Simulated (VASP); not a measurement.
# CsCl in VASP: further runs, part 3 of 3

VASP 6.6.1. Earlier steps stand in the parts before.

### 5 Electric field gradients, PBEsol (zz strain of +1 %)

INCAR

```
ALGO = Normal ; EDIFF = 1E-8
ENCUT = 400 ; GGA = PS
GGA_COMPAT = False ; ISIF = 2
ISMEAR = -1 ; LASPH = True
LCHARG = False ; LEFG = True
LREAL = False ; LWAVE = False
NBANDS = 15 ; NELM = 120
PREC = Accurate ; SIGMA = 0.03
```

KPOINTS

```
k-points
0
Gamma
  6 6 6
```

POSCAR

```
CsCl
1.0
    4.1230000000      0.0000000000      0.0000000000
    0.0000000000      4.1230000000      0.0000000000
    0.0000000000      0.0000000000      4.1642300000
Cs Cl
1 1
Direct
    0.0000000000      0.0000000000      0.0000000000
    0.5000000000      0.5000000000      0.5000000000
```

Potentials or basis: VASP PAW PBE potentials, release 64 (Cs_sv, Cl).

The run is started by

```bash
> cat potpaw_PBE.64/Cs_sv/POTCAR potpaw_PBE.64/Cl/POTCAR > POTCAR
> mpirun -np 1 vasp_std > vasp.out
```

OUTCAR:

```text
EDIFF = 1E-8
   ENCUT = 400
   GGA = PS
   ISIF = 2
   ISMEAR = -1
   LASPH = True
   LREAL = False
   NELM = 120
   PREC = Accurate

 ion  position               nearest neighbor table
   1  0.000  0.000  0.000-
   2  0.500  0.500  0.500-

  LATTYP: Found a simple tetragonal cell.
 ALAT       =     4.1230000000
 C/A-ratio  =     1.0100000000

  Lattice vectors:

 A1 = (   4.1230000000,   0.0000000000,   0.0000000000)
 A2 = (   0.0000000000,   4.1230000000,   0.0000000000)
 A3 = (   0.0000000000,   0.0000000000,   4.1642300000)

Analysis of symmetry for initial positions (statically):
=====================================================================
 Subroutine PRICEL returns:
 Original cell was already a primitive cell.

 Routine SETGRP: Setting up the symmetry group for a
 simple tetragonal supercell.

 Subroutine GETGRP returns: Found 16 space group operations
 (whereof 16 operations were pure point group operations)
 out of a pool of 16 trial point group operations.

The static configuration has the point symmetry D_4h.

Analysis of symmetry for dynamics (positions and initial velocities):
=====================================================================
 Subroutine PRICEL returns:
 Original cell was already a primitive cell.

 Routine SETGRP: Setting up the symmetry group for a
 simple tetragonal supercell.

 Subroutine GETGRP returns: Found 16 space group operations
 (whereof 16 operations were pure point group operations)
 out of a pool of 16 trial point group operations.

The dynamic configuration has the point symmetry D_4h.

[... 572 lines left out ...]
      4      -6.8753      2.00000
      5      -6.1095      2.00000
      6      -1.0726      2.00000
      7      -0.8617      2.00000
      8      -0.5498      2.00000
      9       5.5791      0.00000
     10       5.8485      0.00000
     11       7.7319      0.00000
     12       7.8746      0.00000
     13       8.9764      0.00000
     14      10.3816      0.00000
     15      11.7055      0.00000

 [... further k-points ...]

------------------------ aborting loop because EDIFF is reached ----------------------------------------

  FORCE on cell =-STRESS in cart. coord.  units (eV):
  Direction    XX          YY          ZZ          XY          YZ          ZX
  --------------------------------------------------------------------------------------
  -------------------------------------------------------------------------------------
  Total       -0.3021030     -0.3021030     -0.4227012      0.0000000      0.0000000      0.0000000
  in kB       -6.8376085     -6.8376085     -9.5671519      0.0000000      0.0000000      0.0000000
  external PRESSURE =      -7.7474563 kB  Pullay stress =       0.0000000 kB

 VOLUME and BASIS-vectors are now :
 -----------------------------------------------------------------------------
  energy-cutoff  :      400.00
  volume of cell :       70.79
      direct lattice vectors                 reciprocal lattice vectors
     4.123000000  0.000000000  0.000000000     0.242541838  0.000000000  0.000000000
     0.000000000  4.123000000  0.000000000     0.000000000  0.242541838  0.000000000
     0.000000000  0.000000000  4.164230000     0.000000000  0.000000000  0.240140434

 POSITION                                       TOTAL-FORCE (eV/Angst)
 -----------------------------------------------------------------------------------
      0.00000      0.00000      0.00000         0.000000      0.000000      0.000000
      2.06150      2.06150      2.08211         0.000000      0.000000      0.000000
 -----------------------------------------------------------------------------------
    total drift:                                0.000000      0.000000      0.000000

  FREE ENERGIE OF THE ION-ELECTRON SYSTEM (eV)
  ---------------------------------------------------
  free  energy   TOTEN  =        -6.8383576281 eV

  energy  without entropy=       -6.8383576281  energy(sigma->0) =       -6.83835763

 Electric field gradients (V/A^2)
---------------------------------------------------------------------
 ion       V_xx      V_yy      V_zz      V_xy      V_xz      V_yz
---------------------------------------------------------------------
   1       2.531     2.531    -5.062     0.000    -0.000     0.000
   2      -0.846    -0.846     1.693     0.000    -0.000     0.000
---------------------------------------------------------------------

 Electric field gradients after diagonalization (V/A^2)
 (convention: |V_zz| > |V_xx| > |V_yy|)
----------------------------------------------------------------------
 ion       V_xx      V_yy      V_zz     asymmetry (V_yy - V_xx)/ V_zz
----------------------------------------------------------------------
   1       2.531     2.531    -5.062       0.000
   2      -0.846    -0.846     1.693       0.000
----------------------------------------------------------------------

           NMR quadrupolar parameters

 Cq : quadrupolar parameter    Cq=e*Q*V_zz/h
 eta: asymmetry parameters     (V_yy - V_xx)/ V_zz
 Q  : nuclear electric quadrupole moment in mb (millibarn)
----------------------------------------------------------------------
 ion       Cq(MHz)       eta       Q (mb)
----------------------------------------------------------------------
   1      -0.012       0.000       1.000
   2       0.004       0.000       1.000
----------------------------------------------------------------------
```

OSZICAR:

```text
N       E                     dE             d eps       ncg     rms          rms(c)
DAV:   1     0.785417107323E+02    0.78542E+02   -0.57890E+03  1200   0.747E+02
DAV:   2    -0.157860714150E+01   -0.80120E+02   -0.74178E+02  1737   0.149E+02
DAV:   3    -0.715436468881E+01   -0.55758E+01   -0.55562E+01  1543   0.427E+01
DAV:   4    -0.720183372282E+01   -0.47469E-01   -0.47462E-01  1508   0.488E+00
DAV:   5    -0.720239055174E+01   -0.55683E-03   -0.55682E-03  1592   0.524E-01    0.209E+00
DAV:   6    -0.688125960902E+01    0.32113E+00   -0.34844E-01  1564   0.339E+00    0.141E+00
DAV:   7    -0.683986389800E+01    0.41396E-01   -0.11459E-01  1571   0.183E+00    0.918E-01
DAV:   8    -0.683843442912E+01    0.14295E-02   -0.15535E-02  1480   0.760E-01    0.178E-01
DAV:   9    -0.683824224522E+01    0.19218E-03   -0.21854E-03  1571   0.255E-01    0.856E-02
DAV:  10    -0.683835035662E+01   -0.10811E-03   -0.26499E-04  1417   0.111E-01    0.120E-02
DAV:  11    -0.683835826966E+01   -0.79130E-05   -0.24052E-05  1522   0.298E-02    0.120E-02
DAV:  12    -0.683835777584E+01    0.49382E-06   -0.83320E-06  1480   0.163E-02    0.413E-03
DAV:  13    -0.683835765566E+01    0.12017E-06   -0.33429E-07  1480   0.338E-03    0.215E-03
DAV:  14    -0.683835763784E+01    0.17823E-07   -0.14164E-07  1599   0.204E-03    0.143E-04
DAV:  15    -0.683835762639E+01    0.11449E-07   -0.28786E-09   880   0.358E-04    0.131E-04
DAV:  16    -0.683835762809E+01   -0.17051E-08   -0.16291E-10   957   0.101E-04
   1 F= -.68383576E+01 E0= -.68383576E+01  d E =-.191983E-11
```

stdout:

```text
POSCAR found type information on POSCAR CsCl
 POSCAR found :  2 types and       2 ions
 scaLAPACK will be used
 -----------------------------------------------------------------------------
|                                                                             |
|                                                                             |
|     You enforced a specific xc type in the INCAR file but a different       |
|     I HOPE YOU KNOW WHAT YOU ARE DOING!                                     |
|                                                                             |
 -----------------------------------------------------------------------------

 LDA part: xc-table for (Slater+PW92), standard interpolation
 POSCAR, INCAR and KPOINTS ok, starting setup
 FFT: planning ... GRIDC
 FFT: planning ... GRID_SOFT
 FFT: planning ... GRID
 WAVECAR not read
 entering main loop
ion   1

ion   2
```

Run time: 33 s. Hardware: 1 thread of Intel Xeon 8259CL, shared host; peak memory 0.17 GiB.

What came out:

* Free energy: -6.8384 eV
* Pressure: -0.8 GPa
* Band gap on the k mesh: 4.99 eV
* Largest electric field gradient by atom: Cs -5.1; Cl +1.7 V/Å²

Levels at points of the mesh, in eV from the valence-band top:
```tsv
k point	band 6	band 7	band 8	band 9	band 10	band 11
(0.00, 0.00, 0.00)	-0.03	0.00	0.00	4.99	5.26	5.27
(0.50, 0.00, 0.00)	-1.20	-0.27	-0.23	6.31	7.46	8.63
(0.50, 0.50, 0.00)	-0.45	-0.45	-0.08	5.81	5.81	7.81
(0.00, 0.00, 0.50)	-1.20	-0.24	-0.24	6.27	7.38	8.60
(0.50, 0.00, 0.50)	-0.45	-0.44	-0.05	5.78	5.89	7.88
(0.50, 0.50, 0.50)	-1.12	-1.12	-1.11	8.29	8.39	8.39
```

Electric field gradients, principal values (V/Å²):
| atom | least | middle | greatest (by size) |
| --- | --- | --- | --- |
| 1 Cs | 2.531 | 2.531 | -5.062 |
| 2 Cl | -0.846 | -0.846 | 1.693 |

Caveat: the cell differs from its parent crystal (zz strain of +1 %); without QUAD_EFG the Cq values of the log hold for a quadrupole moment of 1 mb, not for the nuclei; the PAW data sets were made with another functional, which shifts forces and pressure a little; spin-orbit coupling is left out, which moves the levels of the heavy elements.

### 6 Overview

```csv
cell,gap on the mesh (eV),pressure (GPa)
"a = 4.123 Å, angles 90.6°, 2 atoms",5.04,-0.6
"a = 4.123 Å, angles 89.4°, 2 atoms",5.04,-0.6
"a = 4.123 Å, angles 88.8°, 2 atoms",5.04,-0.6
"a = 4.123, b = 4.123, c = 4.164 Å, 2 atoms",4.99,-0.8
```

Alike in all rows: task electric field gradients; level PBEsol; potentials or basis VASP PAW PBE potentials, release 64 (Cs_sv, Cl); no spin polarisation; k mesh 6 × 6 × 6; cutoff (eV) 400; smearing fermi-dirac 0.03 eV.

Caveats: the PAW data sets were made with another functional, which shifts forces and pressure a little; spin-orbit coupling is left out, which moves the levels of the heavy elements.

Absolute energies hang on the potentials; compare differences alone.
